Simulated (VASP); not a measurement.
# Nd (Im-3m) in VASP: notebook

Runs on Nd. Level: PBE. Tasks: single point.

Everything below comes from runs of VASP 6.6.1. Logs are shortened: lines on timing, memory, paths and dates and some standing lists are left out, and cuts for length are marked.

### 1 The cell of the first run

Symmetry: Im-3m, No. 229, cubic system. The conventional cell has a = 4.129 Å, b = 4.129 Å, c = 4.129 Å, α = 90.00°, β = 90.00°, γ = 90.00°. Within 4.7 Å of Nd (site symmetry m-3m) lie 14 Nd at 3.58 to 4.13 Å.

This isn't the form of Nd at room conditions, which is double hcp.

### 2 Single point, PBE, non-collinear spin, typed start, spin-orbit coupling

The input, INCAR:

```
SYSTEM = Nd
ALGO = Normal
EDIFF = 1E-7
ENCUT = 520
GGA = PE
GGA_COMPAT = .False.
ISIF = 2
ISMEAR = 0
LASPH = .True.
LCHARG = .False.
LMAXMIX = 6
LORBIT = 11
LORBMOM = .True.
LREAL = .False.
LSORBIT = .True.
LWAVE = .False.
MAGMOM = 0 0 3.46
NBANDS = 25
NELM = 150
PREC = Accurate
SIGMA = 0.05
```

The input, KPOINTS:

```
k-points
0
Gamma
  14 14 14
  0 0 0
```

The input, POSCAR:

```
Nd
1.0
   -2.0643203862      2.0643203862      2.0643203862
    2.0643203862     -2.0643203862      2.0643203862
    2.0643203862      2.0643203862     -2.0643203862
Nd
1
Direct
    0.0000000000      0.0000000000      0.0000000000
```

Potentials or basis: VASP PAW PBE potentials, release 64 (Nd).

On the command line:

```bash
> cat potpaw_PBE.64/Nd/POTCAR > POTCAR
> mpirun -np 1 vasp_ncl > vasp.out
```

OUTCAR:

```text
SYSTEM = Nd
   EDIFF = 1E-7
   ENCUT = 520
   GGA = PE
   ISIF = 2
   ISMEAR = 0
   LASPH = .True.
   LORBIT = 11
   LREAL = .False.
   LSORBIT = .True.
   NELM = 150
   PREC = Accurate

 ion  position               nearest neighbor table
   1  0.000  0.000  0.000-

  LATTYP: Found a body centered cubic cell.
 ALAT       =     4.1286407724

  Lattice vectors:

 A1 = (  -2.0643203862,   2.0643203862,   2.0643203862)
 A2 = (   2.0643203862,  -2.0643203862,   2.0643203862)
 A3 = (   2.0643203862,   2.0643203862,  -2.0643203862)

Analysis of symmetry for initial positions (statically):
=====================================================================
 Subroutine PRICEL returns:
 Original cell was already a primitive cell.

 Routine SETGRP: Setting up the symmetry group for a
 body centered cubic supercell.

 Subroutine GETGRP returns: Found 48 space group operations
 (whereof 48 operations were pure point group operations)
 out of a pool of 48 trial point group operations.

The static configuration has the point symmetry O_h .

Analysis of symmetry for dynamics (positions and initial velocities):
=====================================================================
 Subroutine PRICEL returns:
 Original cell was already a primitive cell.

 Routine SETGRP: Setting up the symmetry group for a
 body centered cubic supercell.

 Subroutine GETGRP returns: Found 48 space group operations
 (whereof 48 operations were pure point group operations)
 out of a pool of 48 trial point group operations.

The dynamic configuration has the point symmetry O_h .

Analysis of structural, dynamic, and magnetic symmetry:
=====================================================================
 Subroutine PRICEL returns:
 Original cell was already a primitive cell.

 Routine SETGRP: Setting up the symmetry group for a
 body centered cubic supercell.

 Subroutine GETGRP returns: Found  8 space group operations
 (whereof  8 operations were pure point group operations)
 out of a pool of 48 trial point group operations.

The overall configuration has the point symmetry C_4h.

 Subroutine INISYM returns: Found  8 space group operations
 (whereof  8 operations are pure point group operations),
 and found     1 'primitive' translations

----------------------------------------------------------------------------------------

                                     Primitive cell

  volume of cell :      35.1877

  direct lattice vectors                    reciprocal lattice vectors
    -2.064320386  2.064320386  2.064320386     0.000000000  0.242210465  0.242210465
     2.064320386 -2.064320386  2.064320386     0.242210465  0.000000000  0.242210465
     2.064320386  2.064320386 -2.064320386     0.242210465  0.242210465  0.000000000

  length of vectors
     3.575507792  3.575507792  3.575507792     0.342537324  0.342537324  0.342537324

  position of ions in fractional coordinates (direct lattice)
     0.000000000  0.000000000  0.000000000

  ion indices of the primitive-cell ions
   primitive index   ion index
                 1           1

----------------------------------------------------------------------------------------

 KPOINTS: k-points

Automatic generation of k-mesh.
 Grid dimensions read from file:
 generate k-points for:   14   14   14

 Generating k-lattice:

  Cartesian coordinates                     Fractional coordinates (reciprocal lattice)
     0.000000000  0.017300747  0.017300747     0.071428571  0.000000000  0.000000000
     0.017300747  0.000000000  0.017300747     0.000000000  0.071428571  0.000000000
     0.017300747  0.017300747  0.000000000     0.000000000  0.000000000  0.071428571

  Length of vectors
     0.024466952  0.024466952  0.024466952

  Shift w.r.t. Gamma in fractional coordinates (k-lattice)
     0.000000000  0.000000000  0.000000000

 Subroutine IBZKPT returns following result:
 ===========================================

 Found    376 irreducible k-points:

 Following reciprocal coordinates:
            Coordinates               Weight
  0.000000  0.000000  0.000000      1.000000
  0.071429  0.000000  0.000000      8.000000
  0.000000  0.000000  0.071429      4.000000
  0.142857  0.000000  0.000000      8.000000
  0.000000  0.000000  0.142857      4.000000
  0.214286  0.000000  0.000000      8.000000
[... 16 lines left out ...]
 -0.214286  0.142857  0.000000      8.000000
 -0.214286  0.000000  0.071429      8.000000
 [... further k-points ...]
   k-points           NKPTS =    376   k-points in BZ     NKDIM =    376   number of bands    NBANDS=     25
   number of dos      NEDOS =    301   number of ions     NIONS =      1
   total plane-waves  NPLWV =  21952
   dimension x,y,z NGX =    28 NGY =   28 NGZ =   28
   dimension x,y,z NGXF=    56 NGYF=   56 NGZF=   56
   ions per type =               1
   NGX,Y,Z   is equivalent  to a cutoff of  13.02, 13.02, 13.02 a.u.
   NGXF,Y,Z  is equivalent  to a cutoff of  26.04, 26.04, 26.04 a.u.
 SYSTEM =  Nd
   PREC   = accura    normal or accurate (medium, high low for compatibility)
   ISTART =      0    job   : 0-new  1-cont  2-samecut
   ICHARG =      2    charge: 1-file 2-atom 10-const
   ISPIN  =      1    spin polarized calculation?
   LNONCOLLINEAR =      T non collinear calculations
   LSORBIT =      T    spin-orbit coupling
   LASPH  =      T    aspherical Exc in radial PAW
   ENCUT  =  520.0 eV  38.22 Ry    6.18 a.u.   6.65  6.65  6.65*2*pi/ulx,y,z
   NELM   =    150;   NELMIN=  2; NELMDL= -5     # of ELM steps
   EDIFF  = 0.1E-06   stopping-criterion for ELM
   LREAL  =      F    real-space projection
   EDIFFG = 0.1E-05   stopping-criterion for IOM
   NSW    =      0    number of steps for IOM
   IBRION =     -1    ionic relax: 0-MD 1-quasi-New 2-CG
   NFREE  =      0    steps in history (QN), initial steepest desc. (CG)
   ISIF   =      2    stress and relaxation
   ISYM   =      2    0-nonsym 1-usesym 2-fastsym
   POTIM  = 0.5000    time-step for ionic-motion
   TEBEG  =    0.0;   TEEND  =   0.0 temperature during run
   PSTRESS=    0.0 pullay stress
   NELECT =      14.0000    total number of electrons
   NUPDOWN=      -1.0000    fix difference up-down
   EMIN   =  10.00;   EMAX   =-10.00  energy-range for DOS
   EFERMI =   0.00;   METHOD = LEGACY
[... 14 lines left out ...]
   LEPSILON=     F    determine dielectric tensor
   LRPA    =     F    only Hartree local field effects (RPA)
 Gauss-broadening in eV      SIGMA  =   0.05
  energy-cutoff  :      520.00
  volume of cell :       35.19
 maximum number of plane-waves:      1924
   NGX = 13   NGY = 13   NGZ = 13

 number of electron      14.0000004 magnetization       0.0000000      0.0000000      3.9815884

 number of electron      14.0000004 magnetization      -0.0000000      0.0000000      3.9141300

 number of electron      14.0000005 magnetization      -0.0000000     -0.0000000      3.9138239

 Free energy of the ion-electron system (eV)
  ---------------------------------------------------
  ext. energy  EPLUGINS =         0.00000000
  ---------------------------------------------------
  free energy    TOTEN  =        -6.80985599 eV

  energy without entropy =       -6.80266923  energy(sigma->0) =       -6.80626261

 E-fermi :   4.4824     XC(G=0):  -9.7742

 val. band max:        4.4817275757   @ k =  -0.4286  -0.4286   0.2143
 cond. band min:       4.4832739765   @ k =  -0.2857   0.4286  -0.2857
 fundamental gap:      0.0015464008
 Fermi energy:         4.4823679173

 k-point     1 :       0.0000    0.0000    0.0000
  band No.  band energies     occupation
      1     -32.8624      1.00000
      2     -31.2538      1.00000
      3     -15.3327      1.00000
      4     -14.8984      1.00000
      5     -12.5628      1.00000
      6     -12.0085      1.00000
[... 17 lines left out ...]
     24       6.8995      0.00000
     25       7.1410      0.00000

 k-point     2 :       0.0714    0.0000    0.0000
  band No.  band energies     occupation
      1     -32.8557      1.00000
      2     -31.2466      1.00000
      3     -15.3524      1.00000
      4     -14.9205      1.00000
      5     -12.5905      1.00000
      6     -12.0398      1.00000
[... 17 lines left out ...]
     24       6.8671      0.00000
     25       6.9601      0.00000

 k-point     3 :       0.0000    0.0000    0.0714
  band No.  band energies     occupation
      1     -32.8557      1.00000
      2     -31.2466      1.00000
      3     -15.3546      1.00000
      4     -14.9170      1.00000
      5     -12.5976      1.00000
      6     -12.0376      1.00000
[... 552 lines left out ...]
 k-point    23 :      -0.2143    0.1429    0.0000
  band No.  band energies     occupation
      1     -32.8204      1.00000
      2     -31.2077      1.00000
      3     -15.4734      1.00000
      4     -15.0211      1.00000
      5     -12.7707      1.00000
      6     -12.2100      1.00000
[... 17 lines left out ...]
     24       6.8795      0.00000
     25       7.0413      0.00000

 k-point    24 :      -0.2143    0.0000    0.0714
  band No.  band energies     occupation
      1     -32.8204      1.00000
      2     -31.2077      1.00000
      3     -15.4591      1.00000
      4     -15.0433      1.00000
      5     -12.7322      1.00000
      6     -12.1995      1.00000
[... 17 lines left out ...]
     24       6.8677      0.00000
     25       6.9483      0.00000

 [... further k-points ...]

------------------------ aborting loop because EDIFF is reached ----------------------------------------

  FORCE on cell =-STRESS in cart. coord.  units (eV):
  Direction    XX          YY          ZZ          XY          YZ          ZX
  --------------------------------------------------------------------------------------
  -------------------------------------------------------------------------------------
  Total        0.0209435      0.0209435     -0.0720024      0.0000007      0.0000000     -0.0000000
  in kB        0.9536052      0.9536052     -3.2784320      0.0000336      0.0000000     -0.0000000
  external PRESSURE =      -0.4570739 kB  Pullay stress =       0.0000000 kB

 VOLUME and BASIS-vectors are now :
 -----------------------------------------------------------------------------
  energy-cutoff  :      520.00
  volume of cell :       35.19
      direct lattice vectors                 reciprocal lattice vectors
    -2.064320386  2.064320386  2.064320386     0.000000000  0.242210465  0.242210465
     2.064320386 -2.064320386  2.064320386     0.242210465  0.000000000  0.242210465
     2.064320386  2.064320386 -2.064320386     0.242210465  0.242210465  0.000000000

 POSITION                                       TOTAL-FORCE (eV/Angst)
 -----------------------------------------------------------------------------------
      0.00000      0.00000      0.00000         0.000000     -0.000000      0.000000
 -----------------------------------------------------------------------------------
    total drift:                                0.000000      0.000000      0.000000

  FREE ENERGIE OF THE ION-ELECTRON SYSTEM (eV)
  ---------------------------------------------------
  free  energy   TOTEN  =        -6.8098559865 eV

  energy  without entropy=       -6.8026692304  energy(sigma->0) =       -6.80626261

 orbital moment (x)

 # of ion     p       d       f       tot
 ------------------------------------------------
  1         0.000   0.000  -0.000   0.000
 ------------------------------------------------
            0.000   0.000  -0.000   0.000

 orbital moment (y)

 # of ion     p       d       f       tot
 ------------------------------------------------
  1        -0.000   0.000   0.000  -0.000
 ------------------------------------------------
           -0.000   0.000   0.000  -0.000

 orbital moment (z)

 # of ion     p       d       f       tot
 ------------------------------------------------
  1        -0.008  -0.015  -2.107  -2.130
 ------------------------------------------------
           -0.008  -0.015  -2.107  -2.130

 Spin-Orbit-Coupling matrix elements

 Ion:    1  E_soc:     -0.8817943
 l=   1
     0.0000000    -0.1078923    -0.1076683
    -0.1078923     0.0000000    -0.1078923
    -0.1076683    -0.1078923     0.0000000
 l=   2
     0.0000000     0.0000452     0.0000000     0.0000452    -0.0013660
     0.0000452     0.0000000    -0.0006604     0.0001087    -0.0002360
     0.0000000    -0.0006604     0.0000000    -0.0006604     0.0000000
     0.0000452     0.0001087    -0.0006604     0.0000000    -0.0002360
    -0.0013660    -0.0002360     0.0000000    -0.0002360     0.0000000
 l=   3
     0.0000000    -0.0026135     0.0000000     0.0000000     0.0000000    -0.0028779    -0.0516942
    -0.0026135     0.0000000    -0.0039368     0.0000000    -0.0039368    -0.0155666    -0.0026135
     0.0000000    -0.0039368     0.0000000    -0.0107361    -0.0016877    -0.0026037     0.0000000
     0.0000000     0.0000000    -0.0107361     0.0000000    -0.0107361     0.0000000     0.0000000
     0.0000000    -0.0039368    -0.0016877    -0.0107361     0.0000000    -0.0026037     0.0000000
    -0.0028779    -0.0155666    -0.0026037     0.0000000    -0.0026037     0.0000000    -0.0028779
    -0.0516942    -0.0026135     0.0000000     0.0000000     0.0000000    -0.0028779     0.0000000

 total charge

# of ion       s       p       d       f       tot
--------------------------------------------------
    1        2.026   5.404   0.528   3.285  11.244

 magnetization (x)

# of ion       s       p       d       f       tot
--------------------------------------------------
    1       -0.000   0.000   0.000   0.000  -0.000

 magnetization (y)

# of ion       s       p       d       f       tot
--------------------------------------------------
    1        0.000   0.000   0.000  -0.000  -0.000

 magnetization (z)

# of ion       s       p       d       f       tot
--------------------------------------------------
    1       -0.008  -0.095   0.168   3.226   3.291
```

It took 34 min on 1 thread of AMD EPYC 7R13 (Zen 3), shared host; peak memory 0.59 GiB.

Results:

```
Free energy                                           : -6.8099 eV
Pressure                                              : 0.0 GPa
Net moment                                            : 3.91 μB per cell
Valence electrons inside the program's atomic spheres : Nd 11.24
```

Stress tensor (GPa, compression positive):
```
 0.10  0.00  0.00
 0.00  0.10  0.00
 0.00  0.00 -0.33
```

Moments on the atoms (μB; x, y, z):
```
Nd  0.00 0.00 3.29
```

Caveat: the magnetic or orbital state may not be the lowest; semilocal functionals describe open f shells poorly, which spoils levels, moments and volumes. The state reached can hang on the start; a lower one may exist.

### 3 Single point, PBE, collinear spin, ferromagnetic start

This run uses another cell than the first one, of 34.19 Å³/atom.

The input, INCAR:

```
SYSTEM = Nd
ALGO = Normal
EDIFF = 1E-6
ENCUT = 520
GGA = PE
ISIF = 2
ISMEAR = 0
ISPIN = 2
LASPH = .True.
LCHARG = .False.
LMAXMIX = 6
LORBIT = 11
LREAL = .False.
LWAVE = .False.
MAGMOM = 3
NBANDS = 17
NELM = 150
PREC = Accurate
SIGMA = 0.05
```

The input, KPOINTS:

```
k-points
0
Gamma
  8 8 8
  0 0 0
```

The input, POSCAR:

```
Nd
1.0
   -2.0446324983      2.0446324983      2.0446324983
    2.0446324983     -2.0446324983      2.0446324983
    2.0446324983      2.0446324983     -2.0446324983
Nd
1
Direct
    0.0000000000      0.0000000000      0.0000000000
```

Potentials or basis: VASP PAW PBE potentials, release 64 (Nd).

On the command line:

```bash
> cat potpaw_PBE.64/Nd/POTCAR > POTCAR
> mpirun -np 1 vasp_std > vasp.out
```

Run time: 1.9 min. Hardware: 1 thread of AMD EPYC 7R13 (Zen 3), shared host; peak memory 0.16 GiB.

It converged, with:

```
Free energy                                           : -6.3621 eV
Pressure                                              : 0.7 GPa
Band gap on the k mesh                                : zero (filled and empty bands overlap)
Net moment                                            : 3.97 μB per cell
Site moments                                          : Nd +3.33 μB
Valence electrons inside the program's atomic spheres : Nd 11.23
```

Levels at points of the mesh, in eV from the Fermi level:
Spin up:
```csv
k point,band 7,band 8,band 9,band 10,band 11,band 12
"(0.00, 0.00, 0.00)",0.06,0.06,0.06,0.32,0.32,0.32
"(0.50, 0.00, 0.00)",-0.19,-0.14,-0.06,0.05,0.53,0.63
"(0.50, 0.50, 0.50)",-0.62,-0.17,-0.17,-0.17,0.81,0.81
```
Spin down:
| k point | band 3 | band 4 | band 5 | band 6 | band 7 | band 8 |
| --- | --- | --- | --- | --- | --- | --- |
| (0.00, 0.00, 0.00) | -16.63 | -16.63 | -3.23 | 1.80 | 1.80 | 1.80 |
| (0.50, 0.00, 0.00) | -17.02 | -16.64 | -1.27 | 0.72 | 1.90 | 1.99 |
| (0.50, 0.50, 0.50) | -17.48 | -17.48 | -1.19 | -1.19 | 2.41 | 2.41 |

Caveat: the magnetic or orbital state may not be the lowest; spin-orbit coupling is left out, which moves the levels of the heavy elements; semilocal functionals describe open f shells poorly, which spoils levels, moments and volumes. The state reached can hang on the start; a lower one may exist.

### 4 Single point, PBE, collinear spin, ferromagnetic start (35.60 Å³/atom)

This run uses another cell than the first one, of 35.60 Å³/atom.

The input, INCAR:

```
SYSTEM = Nd
PREC = Accurate ; ENCUT = 520
EDIFF = 1E-6 ; ISMEAR = 0
SIGMA = 0.05 ; LREAL = .FALSE.
LASPH = .TRUE. ; NELM = 150
ALGO = Normal ; ISIF = 2
LWAVE = .FALSE. ; LCHARG = .TRUE.
ISPIN = 2 ; MAGMOM = 4.02
LORBIT = 11 ; LMAXMIX = 6
GGA = PE ; LELF = .TRUE.
LVHAR = .TRUE. ; NBANDS = 17
```

The input, KPOINTS:

```
regular mesh
0
G
  8 8 8
  0 0 0
```

The input, POSCAR:

```
Nd
1.0
   -2.0724298391      2.0724298391      2.0724298391
    2.0724298391     -2.0724298391      2.0724298391
    2.0724298391      2.0724298391     -2.0724298391
Nd
1
Direct
    0.0000000000      0.0000000000      0.0000000000
```

On the command line:

```bash
> cat potpaw_PBE.64/Nd/POTCAR > POTCAR
> mpirun -np 1 vasp_std > vasp.out
```

Wall time 87 s (1 thread of AMD EPYC 7R13 (Zen 3), shared host); peak memory 0.16 GiB.

It converged, with:

```
Free energy                                           : -6.3654 eV
Pressure                                              : -0.2 GPa
Band gap on the k mesh                                : zero (filled and empty bands overlap)
Net moment                                            : 3.96 μB per cell
Site moments                                          : Nd +3.34 μB
Valence electrons inside the program's atomic spheres : Nd 11.23
```

Levels at points of the mesh, in eV from the Fermi level:
Spin up:
```tsv
k point	band 7	band 8	band 9	band 10	band 11	band 12
(0.00, 0.00, 0.00)	0.05	0.05	0.05	0.36	0.36	0.36
(0.50, 0.00, 0.00)	-0.18	-0.13	-0.02	0.04	0.55	0.63
(0.50, 0.50, 0.50)	-0.61	-0.17	-0.17	-0.17	0.82	0.82
```
Spin down:
```tsv
k point	band 1	band 2	band 3	band 4	band 5	band 6	band 7	band 8	band 9	band 10
(0.00, 0.00, 0.00)	-35.68	-16.73	-16.73	-16.73	-3.27	1.83	1.83	1.83	2.46	2.46
(0.50, 0.00, 0.00)	-35.53	-17.86	-17.08	-16.74	-1.24	0.72	1.92	1.95	2.27	2.66
(0.50, 0.50, 0.50)	-35.43	-17.49	-17.49	-17.49	-1.10	-1.10	2.40	2.40	2.40	2.57
```

Caveat: the magnetic or orbital state may not be the lowest; spin-orbit coupling is left out, which moves the levels of the heavy elements; semilocal functionals describe open f shells poorly, which spoils levels, moments and volumes.

### 5 Overview

| spin | cell | k mesh | gap on the mesh (eV) | pressure (GPa) | moment (μB) |
| --- | --- | --- | --- | --- | --- |
| non-collinear, typed start, SOC | a = 3.576 Å, angles 109.5°, 1 atom | 14 × 14 × 14 | - | 0.0 | 3.91 |
| collinear, ferromagnetic start | a = 3.541 Å, angles 109.5°, 1 atom | 8 × 8 × 8 | none | 0.7 | 3.97 |
| collinear, ferromagnetic start | a = 3.590 Å, angles 109.5°, 1 atom | 8 × 8 × 8 | none | -0.2 | 3.96 |

Alike in all rows: task single point; level PBE; potentials or basis VASP PAW PBE potentials, release 64 (Nd); cutoff (eV) 520; smearing gaussian 0.05 eV.

Caveats: the magnetic or orbital state may not be the lowest; semilocal functionals describe open f shells poorly, which spoils levels, moments and volumes; spin-orbit coupling is left out, which moves the levels of the heavy elements (at least some runs).

Absolute energies hang on the potentials; compare differences alone.
